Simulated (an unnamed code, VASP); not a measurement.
C: VASP beside the unnamed code

Contents of INCAR:

```
PREC = Accurate
ENCUT = 520
EDIFF = 1E-6
ISMEAR = 0
SIGMA = 0.05
LREAL = False
LASPH = True
NELM = 60
ALGO = Normal
ISIF = 2
LWAVE = False
LCHARG = True
GGA = PS
IVDW = 12
LELF = True
LVHAR = True
NBANDS = 11
```

Contents of KPOINTS:

```
Automatic mesh
0
Gamma
  15 15 15
```

POSCAR

```
C
1.0
    1.2290461105      0.7095901028      3.2829684898
   -1.2290461105      0.7095901028      3.2829684898
    0.0000000000     -1.4191802055      3.2829684898
C
2
Direct
    0.1539698891      0.1539698891      0.1821551751
    0.8460301109      0.8460301109      0.8178448249
```

Input for the unnamed code:

```yaml
crystal:
  lattice:
    - [1.2290461105, 0.7095901028, 3.2829684898]
    - [-1.2290461105, 0.7095901028, 3.2829684898]
    - [0.0, -1.4191802055, 3.2829684898]
  atoms:
    - { symbol: C, position: [0.1539698891, 0.1539698891, 0.1821551751] }
    - { symbol: C, position: [0.8460301109, 0.8460301109, 0.8178448249] }
basis:
  ecutwfc: 520.0
kpoints:
  mp_grid: { grid: [15, 15, 15] }
hamiltonian:
  xc: pbesol
  pseudopotentials: { kind: paw, paw: { folder: soft_1 } }
  dispersion: d3bj
scf:
  occupations: { method: gaussian, width: 0.05 }
output:
  forces: true
  stress: true
  eigenvalues: true
```

Change from the starting cell: mode 4 frozen in at -0.032 Å and mode 6 at -0.040 Å (largest displacements).

Alike in both runs: task single point; functional PBEsol; dispersion D3(BJ); k mesh 15 × 15 × 15; occupations gaussian, width 0.05 eV; no spin polarisation.

```csv
,VASP,unnamed code
version,VASP 6.6.1,unnamed code
potentials or method,"VASP PAW PBE potentials, release 64 (C)","scalar-relativistic, plane waves, PAW"
plane-wave cutoff (eV),520,520
valence electrons in the cell,8,8
```

The unnamed code gave:

* gap on the k mesh at the Fermi level (eV): 0.21
* least direct gap on the mesh (eV): 0.28
* pressure (GPa): 3.0
* traceless stress, the component that is largest in VASP (GPa): 12.07
* rms of the force components (eV/Å): 2.833

What did VASP give for the same quantities?

gap on the k mesh at the Fermi level (eV): 0.21; least direct gap on the mesh (eV): 0.27; pressure (GPa): 3.7; traceless stress, the component that is largest in VASP (GPa): 12.66; rms of the force components (eV/Å): 2.840.

VASP's potentials were made for PBE, not for PBEsol, and the unnamed code warns of the same on its side. Atom by atom the forces differ by 0.008 eV/Å (rms over components).

Cost of the runs:

- unnamed code: 9 s of wall time on 1 thread of an AMD EPYC 7R43 (Zen 3), started by `dft run input.yaml --threads 1 --pin off --max-ram 2048MiB --backend cpu --events-out ev --progress --plain --runs-dir out`.

Each time is that of a single run on a shared host, so it is rough. A time includes anything else that the run computed. The unnamed code was a development build.
